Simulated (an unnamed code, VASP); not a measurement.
**Cu: VASP beside the unnamed code**

```
Cu
1.0
     3.15156    0.00000    0.00000
    -1.57578    2.72933    0.00000
     0.00000    0.00000    5.18643
Cu
2
Direct
  0.33333 0.66667 0.25000
  0.66667 0.33333 0.75000
```

Alike in both runs: task relaxation of cell and atoms; functional r2SCAN; k mesh 6 × 6 × 4; occupations gaussian, width 0.1 eV; no spin polarisation.

|  | VASP | unnamed code |
| --- | --- | --- |
| version | VASP 6.6.1 | unnamed code |
| potentials or method | VASP PAW PBE potentials, release 64 (Cu), cutoff 600 eV | scalar-relativistic, plane waves, PAW |
| valence electrons in the cell | 22 | 38 |

The unnamed code gave:

```
gap on the k mesh at the Fermi level, each at its own relaxed structure (eV) : none
relaxed volume (Å³/atom)                                                     : 11.50
relaxed cell length with the largest relative difference (Å)                 : 4.096
```

Question: Which values does VASP return?

Answer: gap on the k mesh at the Fermi level, each at its own relaxed structure (eV): none; relaxed volume (Å³/atom): 11.53; relaxed cell length with the largest relative difference (Å): 4.102.

VASP's potentials were made for PBE, not for r2SCAN. A gap of «none» marks a metal or a gap that the smearing closes. VASP's potentials hold 22 valence electrons a cell and the unnamed code's 38, so a difference there can come from the potentials and not from the codes.

The k mesh is coarse, so the values compare programs but aren't converged. Noted on VASP's run: the volume moved by over 15 %.

How long it took:

|  | VASP | unnamed code |
| --- | --- | --- |
| wall time | not given | 13 s |
| run on | 1 core | 1 thread |
| processor | Intel Xeon 6975P-C | Intel Xeon 6975P-C (Granite Rapids) |
| launch command | `mpirun -np 1 vasp_std > vasp.out` | `dft run input.yaml --threads 1 --pin off --max-ram 2560MiB --backend cpu --events-out ev --progress --plain --runs-dir out` |

Each run was timed once on a shared host, so it is rough. The unnamed code's time covers its whole relaxation, of 8 steps. The unnamed code was a development build. These times show the scale of the cost.
